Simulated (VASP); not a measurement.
# RhPb3 (Pm-3m) in VASP: notebook

Runs on RhPb3. Level: PBE. Tasks: single point, relaxation of cell and atoms.

All numbers are computed with VASP 6.6.1; they aren't measurements. Logs are shortened: lines on timing, memory, paths and dates and some standing lists are left out, and cuts for length are marked.

### Step 1. The cell of the first run

Symmetry: Pm-3m, No. 221, cubic system. Conventional cell: a = 4.668 Å, b = 4.668 Å, c = 4.668 Å, α = 90.00°, β = 90.00°, γ = 90.00°. Rh (site symmetry m-3m) has 12 Pb at 3.30 Å within 4.3 Å. Pb (site symmetry 4/mmm) has 4 Rh at 3.30 Å and 8 Pb at 3.30 Å within 4.3 Å.

### Step 2. Single point, PBE

INCAR reads:

```
PREC     = Accurate       # precision mode
ENCUT    = 520            # plane-wave cutoff, eV
EDIFF    = 1E-6           # SCF threshold, eV
ISMEAR   = 0              # smearing method
SIGMA    = 0.1            # smearing width, eV
LREAL    = False          # projectors in reciprocal space
LASPH    = True           # aspherical terms in the spheres
NELM     = 80             # most SCF steps
ALGO     = Fast           # electronic algorithm
ISIF     = 2              # what is computed and relaxed
LWAVE    = False          # write WAVECAR
LCHARG   = False          # write CHGCAR
GGA      = PE             # functional
NBANDS   = 36             # bands
```

KPOINTS reads:

```
regular mesh
0
Gamma
  10 10 10
```

POSCAR reads:

```
RhPb3
1.0
    4.6677945073      0.0000000000      0.0000000000
    0.0000000000      4.6677945073      0.0000000000
    0.0000000000      0.0000000000      4.6677945073
Rh Pb
1 3
Direct
    0.0000000000      0.0000000000      0.0000000000
    0.0000000000      0.5000000000      0.5000000000
    0.5000000000      0.0000000000      0.5000000000
    0.5000000000      0.5000000000      0.0000000000
```

Potentials or basis: VASP PAW PBE potentials, release 64 (Rh_pv, Pb_d).

The run is started by

```sh
> cat potpaw_PBE.64/Rh_pv/POTCAR potpaw_PBE.64/Pb_d/POTCAR > POTCAR
> mpirun -np 1 vasp_std > vasp.out
```

OUTCAR:

```text
PREC = Accurate
   ENCUT = 520
   EDIFF = 1E-6
   ISMEAR = 0
   LREAL = False
   LASPH = True
   NELM = 80
   ISIF = 2
   GGA = PE

 ion  position               nearest neighbor table
   1  0.000  0.000  0.000-   2 3.30   3 3.30   4 3.30   2 3.30   3 3.30   2 3.30   4 3.30   2 3.30
                             3 3.30   4 3.30   3 3.30   4 3.30
   2  0.000  0.500  0.500-   1 3.30   3 3.30   4 3.30   1 3.30   4 3.30   1 3.30   3 3.30   1 3.30
                             3 3.30   4 3.30   4 3.30   3 3.30
   3  0.500  0.000  0.500-   1 3.30   2 3.30   4 3.30   1 3.30   4 3.30   2 3.30   4 3.30   4 3.30
                             1 3.30   2 3.30   1 3.30   2 3.30
   4  0.500  0.500  0.000-   1 3.30   2 3.30   3 3.30   2 3.30   3 3.30   1 3.30   3 3.30   3 3.30
                             1 3.30   2 3.30   2 3.30   1 3.30

  LATTYP: Found a simple cubic cell.
 ALAT       =     4.6677945073

  Lattice vectors:

 A1 = (   4.6677945073,   0.0000000000,   0.0000000000)
 A2 = (   0.0000000000,   4.6677945073,   0.0000000000)
 A3 = (   0.0000000000,   0.0000000000,   4.6677945073)

Analysis of symmetry for initial positions (statically):
=====================================================================
 Subroutine PRICEL returns:
 Original cell was already a primitive cell.

 Routine SETGRP: Setting up the symmetry group for a
 simple cubic supercell.

 Subroutine GETGRP returns: Found 48 space group operations
 (whereof 48 operations were pure point group operations)
 out of a pool of 48 trial point group operations.

The static configuration has the point symmetry O_h .

Analysis of symmetry for dynamics (positions and initial velocities):
=====================================================================
 Subroutine PRICEL returns:
 Original cell was already a primitive cell.

 Routine SETGRP: Setting up the symmetry group for a
 simple cubic supercell.

 Subroutine GETGRP returns: Found 48 space group operations
 (whereof 48 operations were pure point group operations)
 out of a pool of 48 trial point group operations.

The dynamic configuration has the point symmetry O_h .

 Subroutine INISYM returns: Found 48 space group operations
 (whereof 48 operations are pure point group operations),
 and found     1 'primitive' translations

----------------------------------------------------------------------------------------

                                     Primitive cell

  volume of cell :     101.7033

  direct lattice vectors                    reciprocal lattice vectors
     4.667794507  0.000000000  0.000000000     0.214233938  0.000000000  0.000000000
     0.000000000  4.667794507  0.000000000     0.000000000  0.214233938  0.000000000
     0.000000000  0.000000000  4.667794507     0.000000000  0.000000000  0.214233938

  length of vectors
     4.667794507  4.667794507  4.667794507     0.214233938  0.214233938  0.214233938

  position of ions in fractional coordinates (direct lattice)
     0.000000000  0.000000000  0.000000000
     0.000000000  0.500000000  0.500000000
     0.500000000  0.000000000  0.500000000
     0.500000000  0.500000000  0.000000000

  ion indices of the primitive-cell ions
   primitive index   ion index
                 1           1
                 2           2
                 3           3
                 4           4

----------------------------------------------------------------------------------------

 KPOINTS: regular mesh

Automatic generation of k-mesh.
 Grid dimensions read from file:
 generate k-points for:   10   10   10

 Generating k-lattice:

  Cartesian coordinates                     Fractional coordinates (reciprocal lattice)
     0.021423394  0.000000000  0.000000000     0.100000000  0.000000000  0.000000000
     0.000000000  0.021423394  0.000000000     0.000000000  0.100000000  0.000000000
     0.000000000  0.000000000  0.021423394     0.000000000  0.000000000  0.100000000

  Length of vectors
     0.021423394  0.021423394  0.021423394

  Shift w.r.t. Gamma in fractional coordinates (k-lattice)
     0.000000000  0.000000000  0.000000000

 Subroutine IBZKPT returns following result:
 ===========================================

 Found     56 irreducible k-points:

 Following reciprocal coordinates:
            Coordinates               Weight
  0.000000  0.000000  0.000000      1.000000
  0.100000  0.000000  0.000000      6.000000
  0.200000  0.000000  0.000000      6.000000
  0.300000  0.000000  0.000000      6.000000
  0.400000  0.000000  0.000000      6.000000
  0.500000  0.000000  0.000000      3.000000
[... 16 lines left out ...]
  0.200000  0.100000  0.100000     24.000000
  0.300000  0.100000  0.100000     24.000000
 [... further k-points ...]
   k-points           NKPTS =     56   k-points in BZ     NKDIM =     56   number of bands    NBANDS=     36
   number of dos      NEDOS =    301   number of ions     NIONS =      4
   total plane-waves  NPLWV =  46656
   dimension x,y,z NGX =    36 NGY =   36 NGZ =   36
   dimension x,y,z NGXF=    72 NGYF=   72 NGZF=   72
   ions per type =               1   3
   NGX,Y,Z   is equivalent  to a cutoff of  12.82, 12.82, 12.82 a.u.
   NGXF,Y,Z  is equivalent  to a cutoff of  25.64, 25.64, 25.64 a.u.
 SYSTEM =  unknown system
   PREC   = accura    normal or accurate (medium, high low for compatibility)
   ISTART =      0    job   : 0-new  1-cont  2-samecut
   ICHARG =      2    charge: 1-file 2-atom 10-const
   ISPIN  =      1    spin polarized calculation?
   LNONCOLLINEAR =      F non collinear calculations
   LSORBIT =      F    spin-orbit coupling
   LASPH  =      T    aspherical Exc in radial PAW
   ENCUT  =  520.0 eV  38.22 Ry    6.18 a.u.   8.68  8.68  8.68*2*pi/ulx,y,z
   NELM   =     80;   NELMIN=  2; NELMDL= -5     # of ELM steps
   EDIFF  = 0.1E-05   stopping-criterion for ELM
   LREAL  =      F    real-space projection
   EDIFFG = 0.1E-04   stopping-criterion for IOM
   NSW    =      0    number of steps for IOM
   IBRION =     -1    ionic relax: 0-MD 1-quasi-New 2-CG
   NFREE  =      0    steps in history (QN), initial steepest desc. (CG)
   ISIF   =      2    stress and relaxation
   ISYM   =      2    0-nonsym 1-usesym 2-fastsym
   POTIM  = 0.5000    time-step for ionic-motion
   TEBEG  =    0.0;   TEEND  =   0.0 temperature during run
   PSTRESS=    0.0 pullay stress
   NELECT =      57.0000    total number of electrons
   NUPDOWN=      -1.0000    fix difference up-down
   EMIN   =  10.00;   EMAX   =-10.00  energy-range for DOS
   EFERMI =   0.00;   METHOD = LEGACY
   ISMEAR =     0;   SIGMA  =   0.10  broadening in eV -4-tet -1-fermi 0-gaus
   EFERMI_NEDOS =   21; number of points for ismear=-14 and -15
   IALGO  =     68    algorithm
   IMIX   =      4    mixing-type and parameters
     AMIX     =   0.40;   BMIX     =  1.00
     AMIX_MAG =   1.60;   BMIX_MAG =  1.00
  volume/ion in A,a.u.               =      25.43       171.58
  Fermi-wavevector in a.u.,A,eV,Ry     =   1.349754  2.550666 24.787593  1.821837
  Thomas-Fermi vector in A             =   2.477315
   LORBIT       =      0    0 simple, 1 ext, 2 COOP (PROOUT), +10 PAW based schemes
   GGA     = PE    functional components
   LHFCALC =     F    Hartree Fock is set to
   AEXX    =    0.0000 exact exchange contribution
   IVDW    =     0    specifies the selected vdW correction
   LEPSILON=     F    determine dielectric tensor
   LRPA    =     F    only Hartree local field effects (RPA)
 non-spin polarized calculation
 RMM-DIIS sequential band-by-band and
 Gauss-broadening in eV      SIGMA  =   0.10
  energy-cutoff  :      520.00
  volume of cell :      101.70
 maximum number of plane-waves:      2800
 NGX is ok and might be reduce to    36

 number of electron      56.9999992 magnetization

 Free energy of the ion-electron system (eV)
  ---------------------------------------------------
  ext. energy  EPLUGINS =         0.00000000
  ---------------------------------------------------
  free energy    TOTEN  =       -16.82974475 eV

  energy without entropy =      -16.81436955  energy(sigma->0) =      -16.82205715

 E-fermi :   7.8718     XC(G=0): -10.8920

 val. band max:        7.8665020050   @ k =   0.3000   0.1000   0.0000
 cond. band min:       7.8749727405   @ k =   0.3000   0.3000   0.2000
 fundamental gap:      0.0084707355
 Fermi energy:         7.8717846586

 k-point     1 :       0.0000    0.0000    0.0000
  band No.  band energies     occupation
      1     -37.1461      2.00000
      2     -37.1461      2.00000
      3     -37.1461      2.00000
      4      -9.2970      2.00000
      5      -9.2970      2.00000
      6      -9.2970      2.00000
[... 28 lines left out ...]
     35      12.7327      0.00000
     36      12.7327      0.00000

 k-point     2 :       0.1000    0.0000    0.0000
  band No.  band energies     occupation
      1     -37.1461      2.00000
      2     -37.1461      2.00000
      3     -37.1461      2.00000
      4      -9.2948      2.00000
      5      -9.2827      2.00000
      6      -9.2827      2.00000
[... 28 lines left out ...]
     35      12.5868      0.00000
     36      12.5868      0.00000

 k-point     3 :       0.2000    0.0000    0.0000
  band No.  band energies     occupation
      1     -37.1462      2.00000
      2     -37.1461      2.00000
      3     -37.1461      2.00000
      4      -9.2890      2.00000
      5      -9.2475      2.00000
      6      -9.2410      2.00000
[... 28 lines left out ...]
     35      12.5217      0.00000
     36      12.5217      0.00000

 k-point     4 :       0.3000    0.0000    0.0000
  band No.  band energies     occupation
      1     -37.1463      2.00000
      2     -37.1461      2.00000
      3     -37.1461      2.00000
      4      -9.2816      2.00000
      5      -9.2023      2.00000
      6      -9.1751      2.00000
[... 28 lines left out ...]
     35      12.8359      0.00000
     36      12.8359      0.00000

 k-point     5 :       0.4000    0.0000    0.0000
  band No.  band energies     occupation
      1     -37.1464      2.00000
      2     -37.1461      2.00000
      3     -37.1461      2.00000
      4      -9.2754      2.00000
      5      -9.1555      2.00000
      6      -9.0905      2.00000
[... 655 lines left out ...]
 k-point    22 :       0.1000    0.1000    0.1000
  band No.  band energies     occupation
      1     -37.1461      2.00000
      2     -37.1461      2.00000
      3     -37.1461      2.00000
      4      -9.2827      2.00000
      5      -9.2639      2.00000
      6      -9.2639      2.00000
[... 28 lines left out ...]
     35      12.7205      0.00000
     36      12.7205      0.00000

 k-point    23 :       0.2000    0.1000    0.1000
  band No.  band energies     occupation
      1     -37.1462      2.00000
      2     -37.1461      2.00000
      3     -37.1461      2.00000
      4      -9.2710      2.00000
      5      -9.2424      2.00000
      6      -9.2277      2.00000
[... 28 lines left out ...]
     35      12.4606      0.00000
     36      12.8452      0.00000

 k-point    24 :       0.3000    0.1000    0.1000
  band No.  band energies     occupation
      1     -37.1463      2.00000
      2     -37.1461      2.00000
      3     -37.1461      2.00000
      4      -9.2603      2.00000
      5      -9.2018      2.00000
      6      -9.1699      2.00000
[... 28 lines left out ...]
     35      12.3085      0.00000
     36      13.0915      0.00000

 [... further k-points ...]

------------------------ aborting loop because EDIFF is reached ----------------------------------------

  FORCE on cell =-STRESS in cart. coord.  units (eV):
  Direction    XX          YY          ZZ          XY          YZ          ZX
  --------------------------------------------------------------------------------------
  -------------------------------------------------------------------------------------
  Total       -0.0281892     -0.0281892     -0.0281892      0.0000000      0.0000000     -0.0000000
  in kB       -0.4440766     -0.4440766     -0.4440766      0.0000000      0.0000000     -0.0000000
  external PRESSURE =      -0.4440766 kB  Pullay stress =       0.0000000 kB

 VOLUME and BASIS-vectors are now :
 -----------------------------------------------------------------------------
  energy-cutoff  :      520.00
  volume of cell :      101.70
      direct lattice vectors                 reciprocal lattice vectors
     4.667794507  0.000000000  0.000000000     0.214233938  0.000000000  0.000000000
     0.000000000  4.667794507  0.000000000     0.000000000  0.214233938  0.000000000
     0.000000000  0.000000000  4.667794507     0.000000000  0.000000000  0.214233938

 POSITION                                       TOTAL-FORCE (eV/Angst)
 -----------------------------------------------------------------------------------
      0.00000      0.00000      0.00000         0.000000      0.000000      0.000000
      0.00000      2.33390      2.33390         0.000000      0.000000      0.000000
      2.33390      0.00000      2.33390         0.000000      0.000000      0.000000
      2.33390      2.33390      0.00000         0.000000      0.000000      0.000000
 -----------------------------------------------------------------------------------
    total drift:                                0.000000      0.000000      0.000000

  FREE ENERGIE OF THE ION-ELECTRON SYSTEM (eV)
  ---------------------------------------------------
  free  energy   TOTEN  =       -16.8297447549 eV

  energy  without entropy=      -16.8143695504  energy(sigma->0) =      -16.82205715
```

Run time: 4.6 min. Hardware: 1 thread of Intel Xeon Platinum 8259CL at 2.50GHz (Skylake/Cascade Lake), shared host; peak memory 0.32 GiB.

Results:

* Free energy: -16.8297 eV
* Pressure: 0.0 GPa
* Band gap on the k mesh: zero (an odd number of electrons rules out a gap without spin polarisation)

Caveat: spin-orbit coupling is left out, which moves the levels of the heavy elements.

[end of part 1 of 2]
